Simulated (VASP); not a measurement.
Here is a VASP 6.6.1 calculation.

The input INCAR:

```
SYSTEM = AgPt6
  PREC = Accurate
  ENCUT = 520
  EDIFF = 1E-7
  ISMEAR = 0
  SIGMA = 0.1
  LREAL = .False.
  LASPH = .True.
  NELM = 100
  ALGO = Normal
  ISIF = 2
  LWAVE = .False.
  LCHARG = .False.
  LDIPOL = .True.
  IDIPOL = 3
  DIPOL = 0.5 0.5 0.500
  GGA = PE
  IBRION = 2
  NSW = 80
  EDIFFG = -0.01
  LUSENCCL = .False.
```

Contents of KPOINTS:

```
Automatic mesh
0
Gamma
  18 18 1
  0 0 0
```

File POSCAR:

```
AgPt6
1.0
    2.7746870094      0.0000000000      0.0000000000
    1.3873435047      2.4029494377      0.0000000000
    0.0000000000      0.0000000000     30.5931347378
Pt Ag
6 1
Direct
    0.0000000000      0.0000000000      0.2778401126
    0.3333333333      0.3333333333      0.3518934084
    0.6666666667      0.6666666667      0.4259467042
    0.0000000000      0.0000000000      0.5000000000
    0.3333333333      0.3333333333      0.5740532958
    1.0000000000      1.0000000000      0.7221598874
    0.6666666667      0.6666666667      0.6481065916
```

Potentials or basis: VASP PAW PBE potentials, release 64 (Pt, Ag).

Launch:

```bash
$ cat potpaw_PBE.64/Pt/POTCAR potpaw_PBE.64/Ag/POTCAR > POTCAR
$ mpirun -np 1 vasp_std > vasp.out
```

Estimate the band gap on the k mesh.

zero (an odd number of electrons rules out a gap without spin polarisation).

Estimate the energy gained by relaxing.

23.5 meV/atom.

Final structure:
```
Pt Ag
1.0
     2.77469    0.00000    0.00000
     1.38734    2.40295    0.00000
     0.00000    0.00000   30.59313
Pt Ag
6 1
Direct
  0.00000 0.00000 0.27016
  0.33333 0.33333 0.34680
  0.66667 0.66667 0.42241
  0.00000 0.00000 0.49835
  0.33333 0.33333 0.57520
  0.00000 0.00000 0.73267
  0.66667 0.66667 0.65441
```

Caveat: the highest band is partly filled, so the run has too few bands; spin-orbit coupling is left out, which moves the levels of the heavy elements.

The PBE relaxation behind this (7 atoms in its input) took 16 min on one NVIDIA H100 GPU, with one MPI rank of AMD EPYC 7R13 (Zen 3). The host was shared with other jobs, which can slow a run.
